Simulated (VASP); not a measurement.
The system is Ti2Al.

```
Ti Al
1.0
     4.16211    0.00000    0.00000
    -2.08106    3.60449    0.00000
     0.00000    0.00000    2.89066
Ti Al
2 1
Direct
  0.33333 0.66667 0.43000
  0.66667 0.33333 0.57000
  0.00000 0.00000 0.00000
```

The cell was generated, and may not be a known phase.

- Program: VASP 6.6.1
- Task: relaxation of cell and atoms
- Functional: PBE
- Potentials or basis: VASP PAW PBE potentials, release 64 (Ti_sv, Al)
- Cutoff: 550 eV
- k mesh: 6 × 6 × 6
- Occupations: gaussian, width 0.1 eV
- Spin: no spin polarisation

At the start: pressure 17.6 GPa; volume 14.46 Å³/atom.

Question: Where does the relaxation end?

Answer: Over 14 steps the energy falls by 254.5 meV/atom and the volume is 16.27 Å³/atom (+12.6 %); space group P-3m1 (No. 164, to 0.1 Å) before, P6/mmm (No. 191, to 0.1 Å).

The path:
| step | energy change (eV) | largest force (eV/Å) | pressure (GPa) | volume (Å³) |
| --- | --- | --- | --- | --- |
| 1 | 0.0000 | 0.6304 | 17.60 | 43.37 |
| 2 | -0.5143 | 0.3206 | -8.62 | 53.89 |
| 3 | -0.5772 | 0.4152 | -3.64 | 50.86 |
| 4 | -0.6903 | 0.3977 | -0.66 | 49.28 |
| 5 | -0.6975 | 0.3818 | 0.48 | 48.80 |
| 6 | -0.7122 | 0.3434 | -0.12 | 49.00 |
| 7 | -0.7406 | 0.1950 | -1.67 | 49.62 |
| 8 | -0.7106 | 0.1829 | -4.02 | 50.86 |
| 9 | -0.7442 | 0.0912 | -2.38 | 49.94 |
| 10 | -0.7523 | 0.0484 | -1.72 | 49.59 |
| 11 | -0.7596 | 0.0514 | -0.21 | 48.87 |
| 12 | -0.7596 | 0.0559 | -0.15 | 48.84 |
| 13 | -0.7611 | 0.0475 | -0.18 | 48.83 |
| 14 | -0.7636 | 0.0210 | -0.22 | 48.82 |

Final structure:
```xyz
3
Lattice="4.5479 0.0000 0.0000 -2.2740 3.9386 0.0000 0.0000 0.0000 2.7254" Properties=species:S:1:pos:R:3 pbc="T T T"
Ti    0.0000    2.6257    1.3683
Ti    2.2740    1.3129    1.3571
Al    0.0000    0.0000    0.0000
```

Caveat: the k points lie up to 0.38 Å⁻¹ apart in the final cell, too coarse for converged energies and pressures of a metal.

Cost: the PBE cell relaxation behind this (3 atoms in its input) took 1.7 min on 8 MPI ranks of Intel Xeon Platinum 8375C (Ice Lake). Command: `mpirun -np 8 vasp_std > vasp.out`. The host was shared with other jobs, which can slow a run.
